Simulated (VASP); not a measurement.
A run of VASP 6.6.1 is set up as follows.

Contents of POSCAR:

```
Ga4Sb3P
1.0
    5.9613104520      0.0000000000      0.0000000000
    0.0000000000      5.9613104520      0.0000000000
    0.0000000000      0.0000000000      5.9613104520
P Ga Sb
1 4 3
Direct
    0.0000000000      0.0000000000      0.0000000000
    0.7637173562      0.7637173562      0.7637173562
    0.2362826438      0.2362826438      0.7637173562
    0.2362826438      0.7637173562      0.2362826438
    0.7637173562      0.2362826438      0.2362826438
    0.5000000000      0.5000000000      0.0000000000
    0.5000000000      0.0000000000      0.5000000000
    0.0000000000      0.5000000000      0.5000000000
```

The input INCAR.step1:

```
PREC = Accurate
ENCUT = 550
ISMEAR = -1
SIGMA = 0.02
LREAL = False
LASPH = True
NELM = 120
NBANDS = 61
GGA = PE
ALGO = Normal
EDIFF = 1E-5
LWAVE = True
LCHARG = False
GGA_COMPAT = False
```

INCAR.step2

```
PREC = Accurate
ENCUT = 550
EDIFF = 1E-6
ISMEAR = -1
SIGMA = 0.02
LREAL = False
LASPH = True
NELM = 120
ALGO = Normal
ISIF = 2
LWAVE = False
LCHARG = True
METAGGA = R2SCAN
LMIXTAU = True
LELF = True
LVHAR = True
NBANDS = 61
ISTART = 1
GGA_COMPAT = False
```

File KPOINTS:

```
regular mesh
0
Gamma
  4 4 4
```

Potentials or basis: VASP PAW PBE potentials, release 64 (P, Ga_d, Sb_d_GW).

Launch:

```console
$ cat potpaw_PBE.64/P/POTCAR potpaw_PBE.64/Ga_d/POTCAR potpaw_PBE.64/Sb_d_GW/POTCAR > POTCAR
$ cp INCAR.step1 INCAR
$ mpirun -np 1 vasp_std > vasp.out
$ cp INCAR.step2 INCAR
$ mpirun -np 1 vasp_std > vasp.out
```

Estimate the pressure.

0.0 GPa.

Estimate the largest force.

0.008 eV/Å.

What does it give for the band gap on the k mesh?

0.21 eV (least direct gap 0.46 eV).

Forces on the atoms (eV/Å):
```
P    0.000  0.000  0.000
Ga   0.005  0.005  0.005
Ga  -0.005 -0.005  0.005
Ga  -0.005  0.005 -0.005
Ga   0.005 -0.005 -0.005
Sb   0.000  0.000  0.000
Sb   0.000  0.000  0.000
Sb   0.000  0.000  0.000
```

Caveat: semilocal functionals underestimate gaps, and a narrow one can read as zero; the PAW data sets were made with another functional, which shifts forces and pressure a little; spin-orbit coupling is left out, which moves the levels of the heavy elements. A k mesh can miss the band edges.

Cost: the r2SCAN single point behind this (8 atoms in its input) took 17 min (wall time) on one MPI rank of AMD EPYC 7R43 (Zen 3). The host was shared with other jobs.
